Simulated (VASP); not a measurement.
Here is a VASP 6.6.1 calculation.

INCAR

```
SYSTEM = BP
  PREC = Accurate
  ENCUT = 500
  EDIFF = 1E-6
  ISMEAR = 0
  SIGMA = 0.02
  LREAL = .FALSE.
  LASPH = .TRUE.
  NELM = 120
  ALGO = Normal
  ISIF = 2
  LWAVE = .FALSE.
  LCHARG = .FALSE.
  GGA = PE
  NBANDS = 11
  GGA_COMPAT = .FALSE.
```

Contents of KPOINTS:

```
Automatic mesh
0
G
  9 9 9
  0 0 0
```

File POSCAR:

```
BP
1.0
   -0.0117395400      2.2573006708      2.2573006708
    2.2573006708     -0.0117395400      2.2573006708
    2.2573006708      2.2573006708     -0.0117395400
B P
1 1
Direct
   -0.0002329412     -0.0002329412     -0.0002329412
    0.2502329412      0.2502329412      0.2502329412
```

Potentials or basis: VASP PAW PBE potentials, release 64 (B, P).

Run with:

```sh
$ cat potpaw_PBE.64/B/POTCAR potpaw_PBE.64/P/POTCAR > POTCAR
$ mpirun -np 1 vasp_std > vasp.out
```

(1) Predict the band gap on the k mesh.

(2) Estimate the pressure.

Results:

(1) 1.19 eV (least direct gap 3.32 eV).

(2) 2.2 GPa.

Caveat: the cell differs from its parent crystal (strained cell).

Timing: the PBE single point behind this (2 atoms in its input) needed 11 s of wall time on one MPI rank of Intel Xeon 8481C. The host was shared, so the time is rough.
